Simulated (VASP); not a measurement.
# Be3Te2 (Pm-3m) in VASP: single point with PBE

Aim: the single point of Be3Te2 with PBE.

All numbers are computed with VASP 6.6.1; they aren't measurements. Logs are shortened: lines on timing, memory, paths and dates and some standing lists are left out, and cuts for length are marked.

## 1. The cell of the first run

It takes space group Pm-3m (No. 221, cubic). The conventional cell has a = 4.784 Å, b = 4.784 Å, c = 4.784 Å, α = 90.00°, β = 90.00°, γ = 90.00°. Be (site symmetry 4/mmm) has 2 Te at 2.39 Å within 3.2 Å. Te (site symmetry m-3m) has 12 Be at 3.38 Å and 8 Te at 4.14 Å within 4.4 Å. Within 3.2 Å of Te (site symmetry m-3m) lie 6 Be at 2.39 Å.

## 2. Single point, PBE

POSCAR reads:

```
Be3Te2
1.0
    4.7837255781      0.0000000000      0.0000000000
    0.0000000000      4.7837255781      0.0000000000
    0.0000000000      0.0000000000      4.7837255781
Be Te
3 2
Direct
    0.0000000000      0.5000000000      0.5000000000
    0.5000000000      0.0000000000      0.5000000000
    0.5000000000      0.5000000000      0.0000000000
    0.0000000000      0.0000000000      0.0000000000
    0.5000000000      0.5000000000      0.5000000000
```

INCAR.step1 reads:

```
SYSTEM = Be3Te2
ALGO = Normal ; EDIFF = 1E-6
ENCUT = 520 ; GGA = PE
GGA_COMPAT = .FALSE. ; ISIF = 2
ISMEAR = 0 ; LASPH = .TRUE.
LCHARG = .TRUE. ; LORBIT = 11
LREAL = .FALSE. ; LWAVE = .FALSE.
NBANDS = 17 ; NEDOS = 2001
NELM = 120 ; PREC = Accurate
SIGMA = 0.1
```

KPOINTS.step1 reads:

```
k-points
0
G
  8 8 8
  0 0 0
```

INCAR.step2 reads:

```
SYSTEM = Be3Te2
ALGO = Normal ; EDIFF = 1E-6
ENCUT = 520 ; GGA = PE
GGA_COMPAT = .FALSE. ; ICHARG = 11
ISIF = 2 ; ISMEAR = -5
LASPH = .TRUE. ; LCHARG = .FALSE.
LORBIT = 11 ; LREAL = .FALSE.
LWAVE = .FALSE. ; NEDOS = 2001
NELM = 120 ; PREC = Accurate
SIGMA = 0.1
```

KPOINTS.step2 reads:

```
k-points
0
G
  12 12 12
  0 0 0
```

Potentials or basis: VASP PAW PBE potentials, release 64 (Be, Te).

The run is started by

```
$ cat potpaw_PBE.64/Be/POTCAR potpaw_PBE.64/Te/POTCAR > POTCAR
$ cp INCAR.step1 INCAR
$ cp KPOINTS.step1 KPOINTS
$ mpirun -np 1 vasp_std > vasp.out
$ cp INCAR.step2 INCAR
$ cp KPOINTS.step2 KPOINTS
$ mpirun -np 1 vasp_std > vasp.out
```

OUTCAR:

```text
SYSTEM = Be3Te2
   EDIFF = 1E-6
   ENCUT = 520
   GGA = PE
   ICHARG = 11
   ISIF = 2
   ISMEAR = -5
   LASPH = .TRUE.
   LORBIT = 11
   LREAL = .FALSE.
   NELM = 120
   PREC = Accurate

 ion  position               nearest neighbor table
   1  0.000  0.500  0.500-   5 2.39   5 2.39
   2  0.500  0.000  0.500-   5 2.39   5 2.39
   3  0.500  0.500  0.000-   5 2.39   5 2.39
   4  0.000  0.000  0.000-
   5  0.500  0.500  0.500-   1 2.39   2 2.39   3 2.39   3 2.39   2 2.39   1 2.39

  LATTYP: Found a simple cubic cell.
 ALAT       =     4.7837255781

  Lattice vectors:

 A1 = (   4.7837255781,   0.0000000000,   0.0000000000)
 A2 = (   0.0000000000,   4.7837255781,   0.0000000000)
 A3 = (   0.0000000000,   0.0000000000,   4.7837255781)

Analysis of symmetry for initial positions (statically):
=====================================================================
 Subroutine PRICEL returns:
 Original cell was already a primitive cell.

 Routine SETGRP: Setting up the symmetry group for a
 simple cubic supercell.

 Subroutine GETGRP returns: Found 48 space group operations
 (whereof 48 operations were pure point group operations)
 out of a pool of 48 trial point group operations.

The static configuration has the point symmetry O_h .

Analysis of symmetry for dynamics (positions and initial velocities):
=====================================================================
 Subroutine PRICEL returns:
 Original cell was already a primitive cell.

 Routine SETGRP: Setting up the symmetry group for a
 simple cubic supercell.

 Subroutine GETGRP returns: Found 48 space group operations
 (whereof 48 operations were pure point group operations)
 out of a pool of 48 trial point group operations.

The dynamic configuration has the point symmetry O_h .

 Subroutine INISYM returns: Found 48 space group operations
 (whereof 48 operations are pure point group operations),
 and found     1 'primitive' translations

----------------------------------------------------------------------------------------

                                     Primitive cell

  volume of cell :     109.4709

  direct lattice vectors                    reciprocal lattice vectors
     4.783725578  0.000000000  0.000000000     0.209042091  0.000000000  0.000000000
     0.000000000  4.783725578  0.000000000     0.000000000  0.209042091  0.000000000
     0.000000000  0.000000000  4.783725578     0.000000000  0.000000000  0.209042091

  length of vectors
     4.783725578  4.783725578  4.783725578     0.209042091  0.209042091  0.209042091

  position of ions in fractional coordinates (direct lattice)
     0.000000000  0.500000000  0.500000000
     0.500000000  0.000000000  0.500000000
     0.500000000  0.500000000  0.000000000
     0.000000000  0.000000000  0.000000000
     0.500000000  0.500000000  0.500000000

  ion indices of the primitive-cell ions
   primitive index   ion index
                 1           1
                 2           2
                 3           3
                 4           4
                 5           5

----------------------------------------------------------------------------------------

 KPOINTS: k-points

Automatic generation of k-mesh.
 Grid dimensions read from file:
 generate k-points for:   12   12   12

 Generating k-lattice:

  Cartesian coordinates                     Fractional coordinates (reciprocal lattice)
     0.017420174  0.000000000  0.000000000     0.083333333  0.000000000  0.000000000
     0.000000000  0.017420174  0.000000000     0.000000000  0.083333333  0.000000000
     0.000000000  0.000000000  0.017420174     0.000000000  0.000000000  0.083333333

  Length of vectors
     0.017420174  0.017420174  0.017420174

  Shift w.r.t. Gamma in fractional coordinates (k-lattice)
     0.000000000  0.000000000  0.000000000

 TETIRR: Found    854 inequivalent tetrahedra from    10368

 Subroutine IBZKPT returns following result:
 ===========================================

 Found     84 irreducible k-points:

 Following reciprocal coordinates:
            Coordinates               Weight
  0.000000  0.000000  0.000000      1.000000
  0.083333  0.000000  0.000000      6.000000
  0.166667  0.000000  0.000000      6.000000
  0.250000  0.000000  0.000000      6.000000
  0.333333  0.000000  0.000000      6.000000
  0.416667  0.000000  0.000000      6.000000
[... 16 lines left out ...]
  0.333333  0.333333  0.000000     12.000000
  0.416667  0.333333  0.000000     24.000000
 [... further k-points ...]
   k-points           NKPTS =     84   k-points in BZ     NKDIM =     84   number of bands    NBANDS=     13
   number of dos      NEDOS =   2001   number of ions     NIONS =      5
   total plane-waves  NPLWV =  46656
   dimension x,y,z NGX =    36 NGY =   36 NGZ =   36
   dimension x,y,z NGXF=    72 NGYF=   72 NGZF=   72
   ions per type =               3   2
   NGX,Y,Z   is equivalent  to a cutoff of  12.51, 12.51, 12.51 a.u.
   NGXF,Y,Z  is equivalent  to a cutoff of  25.02, 25.02, 25.02 a.u.
 SYSTEM =  Be3Te2
   PREC   = accura    normal or accurate (medium, high low for compatibility)
   ISTART =      0    job   : 0-new  1-cont  2-samecut
   ICHARG =     11    charge: 1-file 2-atom 10-const
   ISPIN  =      1    spin polarized calculation?
   LNONCOLLINEAR =      F non collinear calculations
   LSORBIT =      F    spin-orbit coupling
   LASPH  =      T    aspherical Exc in radial PAW
   ENCUT  =  520.0 eV  38.22 Ry    6.18 a.u.   8.89  8.89  8.89*2*pi/ulx,y,z
   NELM   =    120;   NELMIN=  2; NELMDL=  0     # of ELM steps
   EDIFF  = 0.1E-05   stopping-criterion for ELM
   LREAL  =      F    real-space projection
   EDIFFG = 0.1E-04   stopping-criterion for IOM
   NSW    =      0    number of steps for IOM
   IBRION =     -1    ionic relax: 0-MD 1-quasi-New 2-CG
   NFREE  =      0    steps in history (QN), initial steepest desc. (CG)
   ISIF   =      2    stress and relaxation
   ISYM   =      2    0-nonsym 1-usesym 2-fastsym
   POTIM  = 0.5000    time-step for ionic-motion
   TEBEG  =    0.0;   TEEND  =   0.0 temperature during run
   PSTRESS=    0.0 pullay stress
   NELECT =      18.0000    total number of electrons
   NUPDOWN=      -1.0000    fix difference up-down
   EMIN   =  10.00;   EMAX   =-10.00  energy-range for DOS
   EFERMI =   0.00;   METHOD = LEGACY
   ISMEAR =    -5;   SIGMA  =   0.10  broadening in eV -4-tet -1-fermi 0-gaus
   EFERMI_NEDOS =   21; number of points for ismear=-14 and -15
   IALGO  =     38    algorithm
   IMIX   =      4    mixing-type and parameters
     AMIX     =   0.40;   BMIX     =  1.00
     AMIX_MAG =   1.60;   BMIX_MAG =  1.00
  volume/ion in A,a.u.               =      21.89       147.75
  Fermi-wavevector in a.u.,A,eV,Ry     =   0.896877  1.694851 10.944361  0.804388
  Thomas-Fermi vector in A             =   2.019390
   LORBIT       =     11    0 simple, 1 ext, 2 COOP (PROOUT), +10 PAW based schemes
   GGA     = PE    functional components
   LHFCALC =     F    Hartree Fock is set to
   AEXX    =    0.0000 exact exchange contribution
   IVDW    =     0    specifies the selected vdW correction
   LEPSILON=     F    determine dielectric tensor
   LRPA    =     F    only Hartree local field effects (RPA)
 non-spin polarized calculation
 Fermi weights with tetrahedron method with Bloechl corrections
  energy-cutoff  :      520.00
  volume of cell :      109.47
 maximum number of plane-waves:      3016
 NGX is ok and might be reduce to    36

 number of electron      18.0000001 magnetization

 Free energy of the ion-electron system (eV)
  ---------------------------------------------------
  ext. energy  EPLUGINS =         0.00000000
  ---------------------------------------------------
  free energy    TOTEN  =       -12.71777698 eV

  energy without entropy =      -12.71777698  energy(sigma->0) =      -12.71777698

 E-fermi :   5.4985     XC(G=0):  -9.0095

 val. band max:        5.4785054526   @ k =   0.2500   0.1667   0.0000
 cond. band min:       5.3233521028   @ k =   0.0000   0.0000   0.0000
 fundamental gap:     -0.1551533499
 Fermi energy:         5.4984755779

 k-point     1 :       0.0000    0.0000    0.0000
  band No.  band energies     occupation
      1      -8.2467      2.00000
      2      -5.2651      2.00000
      3      -0.3227      2.00000
      4      -0.3227      2.00000
      5      -0.3227      2.00000
      6       3.9085      2.00000
      7       3.9085      2.00000
      8       3.9085      2.00000
      9       3.9148      2.00000
     10       3.9148      2.00000
     11       5.3234      0.69564
     12       8.0938      0.00000
     13       8.0938      0.00000

 k-point     2 :       0.0833    0.0000    0.0000
  band No.  band energies     occupation
      1      -8.2331      2.00000
      2      -5.2853      2.00000
      3      -0.3618      2.00000
      4      -0.3007      2.00000
      5      -0.3007      2.00000
      6       3.5362      2.00000
      7       3.8727      2.00000
      8       3.8727      2.00000
      9       3.9411      2.00000
     10       4.1729      2.00000
     11       5.6448      0.01904
     12       7.9491      0.00000
     13       7.9500      0.00000

 k-point     3 :       0.1667    0.0000    0.0000
  band No.  band energies     occupation
      1      -8.1949      2.00000
      2      -5.3426      2.00000
      3      -0.4509      2.00000
      4      -0.2381      2.00000
      5      -0.2381      2.00000
      6       3.0022      2.00000
      7       3.7665      2.00000
      8       3.7665      2.00000
      9       4.0174      2.00000
     10       4.6493      2.00000
     11       6.2867      0.00000
     12       7.5842      0.00000
     13       7.6986      0.00000
[... 305 lines left out ...]
 k-point    23 :       0.3333    0.3333    0.0000
  band No.  band energies     occupation
      1      -7.9810      2.00000
      2      -5.4393      2.00000
      3      -1.1829      2.00000
      4      -0.7910      2.00000
      5       0.1613      2.00000
      6       2.6707      2.00000
      7       3.6207      2.00000
      8       3.6692      2.00000
      9       4.7815      2.00000
     10       5.7870     -0.04329
     11       6.4173      0.00000
     12       6.5890      0.00000
     13       7.2629      0.00000

 k-point    24 :       0.4167    0.3333    0.0000
  band No.  band energies     occupation
      1      -7.9551      2.00000
      2      -5.4226      2.00000
      3      -1.2334      2.00000
      4      -1.0123      2.00000
      5       0.2178      2.00000
      6       2.9182      2.00000
      7       3.5548      2.00000
      8       3.6605      2.00000
      9       4.7586      2.00000
     10       5.5608      0.52602
     11       6.3611      0.00000
     12       6.8396      0.00000
     13       6.8902      0.00000

 [... further k-points ...]

------------------------ aborting loop because EDIFF is reached ----------------------------------------

  FORCE on cell =-STRESS in cart. coord.  units (eV):
  Direction    XX          YY          ZZ          XY          YZ          ZX
  --------------------------------------------------------------------------------------
  -------------------------------------------------------------------------------------
  Total        0.0496221      0.0496221      0.0496221      0.0000000      0.0000000      0.0000000
  in kB        0.7262508      0.7262508      0.7262508      0.0000000      0.0000000      0.0000000
  external PRESSURE =       0.7262508 kB  Pullay stress =       0.0000000 kB

 VOLUME and BASIS-vectors are now :
 -----------------------------------------------------------------------------
  energy-cutoff  :      520.00
  volume of cell :      109.47
      direct lattice vectors                 reciprocal lattice vectors
     4.783725578  0.000000000  0.000000000     0.209042091  0.000000000  0.000000000
     0.000000000  4.783725578  0.000000000     0.000000000  0.209042091  0.000000000
     0.000000000  0.000000000  4.783725578     0.000000000  0.000000000  0.209042091

 POSITION                                       TOTAL-FORCE (eV/Angst)
 -----------------------------------------------------------------------------------
      0.00000      2.39186      2.39186         0.000000      0.000000      0.000000
      2.39186      0.00000      2.39186         0.000000      0.000000      0.000000
      2.39186      2.39186      0.00000         0.000000      0.000000      0.000000
      0.00000      0.00000      0.00000         0.000000      0.000000      0.000000
      2.39186      2.39186      2.39186         0.000000      0.000000      0.000000
 -----------------------------------------------------------------------------------
    total drift:                               -0.000000      0.000000      0.000000

  FREE ENERGIE OF THE ION-ELECTRON SYSTEM (eV)
  ---------------------------------------------------
  free  energy   TOTEN  =       -12.7177769830 eV

  energy  without entropy=      -12.7177769830  energy(sigma->0) =      -12.71777698

 total charge

# of ion       s       p       d       tot
------------------------------------------
    1        0.478   0.337   0.000   0.815
    2        0.478   0.337   0.000   0.815
    3        0.478   0.337   0.000   0.815
    4        1.382   1.858   0.016   3.256
    5        1.333   2.100   0.143   3.575
--------------------------------------------------
tot          4.148   4.970   0.159   9.277
```

It took 84 s on 1 thread of Intel Xeon 8481C, shared host; peak memory 0.27 GiB.

Results:

- Valence electrons inside the program's atomic spheres: Be 0.81; Te 3.26, 3.58

Caveat: spin-orbit coupling is left out, which moves the levels of the heavy elements.
